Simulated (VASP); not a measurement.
ScAl3: single point with PBE

ScAl3:

```xyz
4
Lattice="4.0624 0.0000 0.0000 0.0000 3.8666 0.0000 0.0000 0.0000 4.1614" Properties=species:S:1:pos:R:3 pbc="T T T"
Sc    0.0000    0.0000   -0.0113
Al    2.0312    0.0000    2.1020
Al    0.0000    1.9333    2.0363
Al    2.0312    1.9333    0.0344
```

This cell differs from its parent crystal: strained and its atoms moved.

```json
{
 "Program": "VASP 6.6.1",
 "Task": "single point",
 "Functional": "PBE",
 "Potentials or basis": "VASP PAW PBE potentials, release 64 (Sc_sv, Al)",
 "Cutoff": "520 eV",
 "k mesh": "10 × 10 × 10",
 "Occupations": "gaussian, width 0.1 eV",
 "Spin": "no spin polarisation"
}
```

```
Pressure               : 6.0 GPa
Largest force          : 0.309 eV/Å
Band gap on the k mesh : zero (bands 10 and 11 overlap by 3.68 eV)
```

Forces on the atoms (eV/Å):
```
Sc   0.000  0.000 -0.009
Al   0.000  0.000 -0.103
Al   0.000  0.000  0.309
Al   0.000  0.000 -0.196
```

Stress tensor (GPa, compression positive):
```
 4.94  0.00  0.00
 0.00 11.97  0.00
 0.00  0.00  0.94
```

Levels at points of the mesh, in eV from the Fermi level:
```csv
k point,band 6,band 7,band 8,band 9,band 10,band 11,band 12,band 13,band 14,band 15
"(0.00, 0.00, 0.00)",-3.02,-2.40,-2.24,-1.96,-1.21,1.18,1.25,1.40,1.46,5.14
"(0.50, 0.00, 0.00)",-7.51,-2.15,-1.56,-1.31,0.57,0.67,1.58,1.77,1.99,2.18
"(0.00, 0.50, 0.00)",-7.36,-2.04,-1.80,-1.69,0.73,0.80,1.02,1.41,1.66,2.79
"(0.50, 0.50, 0.00)",-5.60,-5.48,-4.46,-0.84,-0.70,0.88,1.08,2.23,2.93,3.13
"(0.00, 0.00, 0.50)",-7.56,-1.94,-1.47,-1.34,0.89,0.93,1.60,1.74,1.85,1.90
"(0.50, 0.00, 0.50)",-5.93,-5.86,-4.46,-0.29,-0.21,1.65,1.89,1.96,2.41,4.06
"(0.00, 0.50, 0.50)",-5.74,-5.54,-4.46,-0.73,-0.51,1.15,1.32,2.02,2.90,3.37
"(0.50, 0.50, 0.50)",-4.86,-4.82,-4.60,-3.14,-3.03,-2.79,1.02,2.56,3.00,4.14
```

Run time: 3.6 min on 1 thread of AMD EPYC 7R13 Processor (Zen 3), on a shared host, peak memory 0.31 GiB.

Caveat: the cell differs from its parent crystal (strained and its atoms moved); the stress differs along the axes, from 1 to 12 GPa.
